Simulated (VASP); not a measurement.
# Ta4H3 (I4/mmm) in VASP: relaxation of cell and atoms with PBE

Aim: the relaxation of cell and atoms of Ta4H3 with PBE.

Program: VASP 6.6.1. These are calculated values, not measurements. Logs are shortened: lines on timing, memory, paths and dates and some standing lists are left out, and cuts for length are marked.

**1. The cell of the first run**

The structure is tetragonal, space group I4/mmm (No. 139). The conventional cell has a = 4.551 Å, b = 4.551 Å, c = 7.640 Å, α = 90.00°, β = 90.00°, γ = 90.00°. Ta (site symmetry 4mm) has 5 H at 2.00 to 2.28 Å within 2.7 Å. Within 2.5 Å of Ta (site symmetry mmm) lie 4 H at 1.91 to 2.28 Å. Within 2.5 Å of H (site symmetry -4m2) lie 6 Ta at 1.91 to 2.28 Å. Within 2.7 Å of H (site symmetry 4/mmm) lie 6 Ta at 2.00 to 2.28 Å.

The cell was generated, and may not be a known phase.

**2. Relaxation of cell and atoms, PBE**

INCAR reads:

```
PREC = Accurate ; ENCUT = 600
EDIFF = 1E-7 ; ISMEAR = 0
SIGMA = 0.1 ; LREAL = False
LASPH = True ; NELM = 100
ALGO = Normal ; ISIF = 3
LWAVE = False ; LCHARG = False
GGA = PE ; IBRION = 2
NSW = 100 ; EDIFFG = -0.01
```

KPOINTS reads:

```
regular mesh
0
Gamma
  10 10 10
```

POSCAR reads:

```
Ta4H3
1.0
   -2.2755075368      2.2755075368      3.8201095504
    2.2755075368     -2.2755075368      3.8201095504
    2.2755075368      2.2755075368     -3.8201095504
Ta H
4 3
Direct
    0.2377636726      0.2377636726      0.0000000000
    0.5000000000      0.0000000000      0.5000000000
    0.0000000000      0.5000000000      0.5000000000
    0.7622363274      0.7622363274      0.0000000000
    0.7500000000      0.2500000000      0.5000000000
    0.2500000000      0.7500000000      0.5000000000
    0.5000000000      0.5000000000      0.0000000000
```

Potentials or basis: VASP PAW PBE potentials, release 64 (Ta_pv, H).

Run with:

```console
$ cat potpaw_PBE.64/Ta_pv/POTCAR potpaw_PBE.64/H/POTCAR > POTCAR
$ mpirun -np 1 vasp_std > vasp.out
```

OUTCAR:

```text
PREC = Accurate
   ENCUT = 600
   EDIFF = 1E-7
   ISMEAR = 0
   LREAL = False
   LASPH = True
   NELM = 100
   ISIF = 3
   GGA = PE
   IBRION = 2
   NSW = 100
   EDIFFG = -0.01

 ion  position               nearest neighbor table
   1  0.238  0.238  0.000-   7 2.00   3 2.91   2 2.91   3 2.91   2 2.91   2 3.03   3 3.03   2 3.03
                             3 3.03   4 3.22   4 3.22   4 3.22   4 3.22
   2  0.500  0.000  0.500-   5 1.91   6 1.91   1 2.91   4 2.91   1 2.91   4 2.91   4 3.03   1 3.03
                             1 3.03   4 3.03   3 3.22   3 3.22   3 3.22   3 3.22
   3  0.000  0.500  0.500-   5 1.91   6 1.91   1 2.91   4 2.91   1 2.91   4 2.91   4 3.03   1 3.03
                             4 3.03   1 3.03   2 3.22   2 3.22   2 3.22   2 3.22
   4  0.762  0.762  0.000-   7 2.00   3 2.91   2 2.91   2 2.91   3 2.91   3 3.03   2 3.03   2 3.03
                             3 3.03   1 3.22   1 3.22   1 3.22   1 3.22
   5  0.750  0.250  0.500-   2 1.91   3 1.91
   6  0.250  0.750  0.500-   2 1.91   3 1.91
   7  0.500  0.500  0.000-   1 2.00   4 2.00

  LATTYP: Found a body centered tetragonal cell.
 ALAT       =     4.5510150736
 C/A-ratio  =     1.6787945057

  Lattice vectors:

 A1 = (  -2.2755075368,   2.2755075368,   3.8201095504)
 A2 = (   2.2755075368,  -2.2755075368,   3.8201095504)
 A3 = (   2.2755075368,   2.2755075368,  -3.8201095504)

Analysis of symmetry for initial positions (statically):
=====================================================================
 Subroutine PRICEL returns:
 Original cell was already a primitive cell.

 Routine SETGRP: Setting up the symmetry group for a
 body centered tetragonal supercell.

 Subroutine GETGRP returns: Found 16 space group operations
 (whereof 16 operations were pure point group operations)
 out of a pool of 16 trial point group operations.

The static configuration has the point symmetry D_4h.

Analysis of symmetry for dynamics (positions and initial velocities):
=====================================================================
 Subroutine PRICEL returns:
 Original cell was already a primitive cell.

 Routine SETGRP: Setting up the symmetry group for a
 body centered tetragonal supercell.

 Subroutine GETGRP returns: Found 16 space group operations
 (whereof 16 operations were pure point group operations)
 out of a pool of 16 trial point group operations.

[... 116 lines left out ...]
   ISIF   =      3    stress and relaxation
   ISYM   =      2    0-nonsym 1-usesym 2-fastsym
   POTIM  = 0.5000    time-step for ionic-motion
   TEBEG  =    0.0;   TEEND  =   0.0 temperature during run
   PSTRESS=    0.0 pullay stress
   NELECT =      47.0000    total number of electrons
   NUPDOWN=      -1.0000    fix difference up-down
   EMIN   =  10.00;   EMAX   =-10.00  energy-range for DOS
   EFERMI =   0.00;   METHOD = LEGACY
   ISMEAR =     0;   SIGMA  =   0.10  broadening in eV -4-tet -1-fermi 0-gaus
   EFERMI_NEDOS =   21; number of points for ismear=-14 and -15
   IALGO  =     38    algorithm
   IMIX   =      4    mixing-type and parameters
     AMIX     =   0.40;   BMIX     =  1.00
     AMIX_MAG =   1.60;   BMIX_MAG =  1.00
  volume/ion in A,a.u.               =      11.30        76.28
  Fermi-wavevector in a.u.,A,eV,Ry     =   1.376184  2.600612 25.767853  1.893884
  Thomas-Fermi vector in A             =   2.501452
   LORBIT       =      0    0 simple, 1 ext, 2 COOP (PROOUT), +10 PAW based schemes
   GGA     = PE    functional components
   LHFCALC =     F    Hartree Fock is set to
   AEXX    =    0.0000 exact exchange contribution
   IVDW    =     0    specifies the selected vdW correction
   LEPSILON=     F    determine dielectric tensor
   LRPA    =     F    only Hartree local field effects (RPA)
 conjugate gradient relaxation of ions
 non-spin polarized calculation
 Gauss-broadening in eV      SIGMA  =   0.10
  energy-cutoff  :      600.00
  volume of cell :       79.12
 maximum number of plane-waves:      2659
   NGX = 19   NGY = 19   NGZ = 19

--------------------------------------- Ionic step        1  -------------------------------------------

 number of electron      47.0000003 magnetization

 Free energy of the ion-electron system (eV)
  ---------------------------------------------------
  ext. energy  EPLUGINS =         0.00000000
  ---------------------------------------------------
  free energy    TOTEN  =       -57.84613673 eV

  energy without entropy =      -57.83341342  energy(sigma->0) =      -57.83977508

------------------------ aborting loop because EDIFF is reached ----------------------------------------

  FORCE on cell =-STRESS in cart. coord.  units (eV):
  Direction    XX          YY          ZZ          XY          YZ          ZX
  --------------------------------------------------------------------------------------
  -------------------------------------------------------------------------------------
  Total        0.1844623      0.1844623     -0.3460332      0.0000000      0.0000000      0.0000000
  in kB        3.7353032      3.7353032     -7.0070625      0.0000000      0.0000000      0.0000000
  external PRESSURE =       0.1545147 kB  Pullay stress =       0.0000000 kB
[... 69 lines left out ...]
--------------------------------------- Ionic step        3  -------------------------------------------

 number of electron      47.0000002 magnetization

 Free energy of the ion-electron system (eV)
  ---------------------------------------------------
  ext. energy  EPLUGINS =         0.00000000
  ---------------------------------------------------
  free energy    TOTEN  =       -57.84764878 eV

  energy without entropy =      -57.83504275  energy(sigma->0) =      -57.84134577

 E-fermi :   5.9096     XC(G=0): -12.5375

 val. band max:        5.9079473246   @ k =  -0.2000   0.3000   0.1000
 cond. band min:       5.9157286762   @ k =   0.5000   0.5000   0.3000
 fundamental gap:      0.0077813516
 Fermi energy:         5.9096004998

 k-point     1 :       0.0000    0.0000    0.0000
  band No.  band energies     occupation
      1     -28.7634      2.00000
      2     -28.4907      2.00000
      3     -28.4907      2.00000
      4     -28.4668      2.00000
      5     -28.4497      2.00000
      6     -28.4497      2.00000
[... 733 lines left out ...]
     27       7.2111      0.00000
     28       7.3501      0.00000

 [... further k-points ...]

------------------------ aborting loop because EDIFF is reached ----------------------------------------

  FORCE on cell =-STRESS in cart. coord.  units (eV):
  Direction    XX          YY          ZZ          XY          YZ          ZX
  --------------------------------------------------------------------------------------
  -------------------------------------------------------------------------------------
  Total       -0.0048439     -0.0048439     -0.0050774      0.0000000     -0.0000000      0.0000000
  in kB       -0.0980601     -0.0980601     -0.1027871      0.0000000     -0.0000000      0.0000000
  external PRESSURE =      -0.0996358 kB  Pullay stress =       0.0000000 kB
[... 22 lines left out ...]
  FREE ENERGIE OF THE ION-ELECTRON SYSTEM (eV)
  ---------------------------------------------------
  free  energy   TOTEN  =       -57.8476487827 eV

  energy  without entropy=      -57.8350427548  energy(sigma->0) =      -57.84134577

 reached required accuracy - stopping structural energy minimisation
```

OSZICAR:

```text
N       E                     dE             d eps       ncg     rms          rms(c)
DAV:   1     0.458744827828E+03    0.45874E+03   -0.28426E+04  5712   0.191E+03
DAV:   2    -0.381184639836E+02   -0.49686E+03   -0.48600E+03  6120   0.518E+02
DAV:   3    -0.602604263525E+02   -0.22142E+02   -0.20927E+02  7524   0.896E+01
[... 26 lines left out ...]
DAV:   3    -0.578476514395E+02    0.32798E-03   -0.66649E-04  7156   0.188E-01    0.276E-02
DAV:   4    -0.578476494648E+02    0.19747E-05   -0.63612E-05  7328   0.694E-02    0.212E-02
DAV:   5    -0.578476489174E+02    0.54744E-06   -0.49423E-06  7296   0.214E-02    0.140E-02
DAV:   6    -0.578476488710E+02    0.46375E-07   -0.17208E-06  6496   0.867E-03    0.163E-03
DAV:   7    -0.578476487827E+02    0.88343E-07   -0.38848E-07  5484   0.397E-03
   3 F= -.57847649E+02 E0= -.57841346E+02  d E =-.151206E-02
```

CONTCAR:

```text
Ta4H3
   1.00000000000000
    -2.2807063751476679    2.2807063751476679    3.8037370887756730
     2.2807063751476679   -2.2807063751476679    3.8037370887756730
     2.2807063751476679    2.2807063751476679   -3.8037370887756730
  Ta              H
     4     3
Direct
     0.2384088745968040    0.2384088745968040    0.0000000000000000
     0.5000000000000000    0.0000000000000000    0.5000000000000000
     0.0000000000000000    0.5000000000000000    0.5000000000000000
     0.7615911254031961    0.7615911254031961    0.0000000000000000
     0.7500000000000000    0.2500000000000000    0.5000000000000000
     0.2500000000000000    0.7500000000000000    0.5000000000000000
     0.5000000000000000    0.5000000000000000    0.0000000000000000

  0.00000000E+00  0.00000000E+00  0.00000000E+00
  0.00000000E+00  0.00000000E+00  0.00000000E+00
  0.00000000E+00  0.00000000E+00  0.00000000E+00
  0.00000000E+00  0.00000000E+00  0.00000000E+00
  0.00000000E+00  0.00000000E+00  0.00000000E+00
  0.00000000E+00  0.00000000E+00  0.00000000E+00
  0.00000000E+00  0.00000000E+00  0.00000000E+00
```

It took 17 min on 1 thread of Intel Xeon 8259CL, shared host; peak memory 0.4 GiB.

Results:

| Quantity | Value |
| --- | --- |
| Free energy | -57.8476 eV |
| Relaxed volume | 11.31 Å³/atom |
| Relaxed cell | a = 4.987 Å, b = 4.987 Å, c = 4.987 Å, α = 125.57°, β = 125.57°, γ = 80.59° |
| Space group after relaxing (to 0.1 Å) | I4/mmm (No. 139) |
| Energy gained by relaxing | 0.2 meV/atom |
| Ionic steps | 3 |
| Pressure after relaxing | 0.0 GPa |
| Band gap on the k mesh | zero (an odd number of electrons rules out a gap without spin polarisation) |

Step by step:
```tsv
step	energy change (eV)	largest force (eV/Å)	pressure (GPa)	volume (Å³)
1	0.0000	0.0568	0.02	79.12
2	-0.0012	0.0249	0.00	79.13
3	-0.0015	0.0014	-0.01	79.14
```

Final structure:
```
Ta H
1.0
    -2.28071    2.28071    3.80374
     2.28071   -2.28071    3.80374
     2.28071    2.28071   -3.80374
Ta H
4 3
Direct
  0.23841 0.23841 0.00000
  0.50000 0.00000 0.50000
  0.00000 0.50000 0.50000
  0.76159 0.76159 0.00000
  0.75000 0.25000 0.50000
  0.25000 0.75000 0.50000
  0.50000 0.50000 0.00000
```

Levels at points of the mesh, in eV from the Fermi level:
```
           k point  band 22  band 23  band 24  band 25  band 26  band 27
(0.00, 0.00, 0.00)    -0.23    -0.23     1.12     1.78     1.79     1.90
(0.50, 0.00, 0.00)    -1.70    -1.64    -1.31     1.88     2.19     2.43
(0.50, 0.50, 0.00)    -0.69    -0.51    -0.35     0.42     0.64     1.02
(0.50, 0.50, 0.50)     0.71     0.83     0.96     0.96     1.35     1.35
```

Caveat: spin-orbit coupling is left out, which moves the levels of the heavy elements; an odd number of electrons without spin polarisation forces a metal; a magnetic or distorted state may lie lower.
